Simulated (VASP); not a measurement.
A run of VASP 6.6.1:

Contents of INCAR:

```
ALGO     = Normal         # electronic algorithm
EDIFF    = 1E-6           # SCF threshold, eV
EFERMI   = MIDGAP       
ENCUT    = 650            # plane-wave cutoff, eV
GGA_COMPAT= F            
ISIF     = 0              # what is computed and relaxed
ISMEAR   = 0              # smearing method
LASPH    = T              # aspherical terms in the spheres
LCHARG   = F              # write CHGCAR
LMIXTAU  = T            
LREAL    = Auto         
LWAVE    = F              # write WAVECAR
METAGGA  = R2SCAN         # meta-GGA
NBANDS   = 12             # bands
NELM     = 120            # most SCF steps
NELMDL   = -8           
PREC     = Accurate       # precision mode
ROPT     = -0.00025 -0.00025
SIGMA    = 0.03           # smearing width, eV
```

The input KPOINTS:

```
k-points
0
Gamma
  1 1 1
```

Contents of POSCAR:

```
LiH
1.0
    9.0000000000      0.0000000000      0.0000000000
    0.0000000000      9.0000000000      0.0000000000
    0.0000000000      0.0000000000     11.0000000000
Li H
1 1
Direct
    0.5014444400      0.5023333300      0.4305590900
    0.5014444400      0.5023333300      0.5801681800
```

Potentials or basis: VASP PAW PBE potentials, release 64 (Li_sv, H).

The run is started by

```bash
$ cat potpaw_PBE.64/Li_sv/POTCAR potpaw_PBE.64/H/POTCAR > POTCAR
$ mpirun -np 1 vasp_gam > vasp.out
```

Hardware: 1 thread of Intel(R) Xeon(R) 6975P-C (Granite Rapids), on a shared host.

Problem. Estimate the wall time of this run.

Solution. Wall time 6.4 min on 1 thread of Intel(R) Xeon(R) 6975P-C (Granite Rapids), on a shared host, peak memory 1.3 GiB. Counts: scf iterations 55, k points 1.
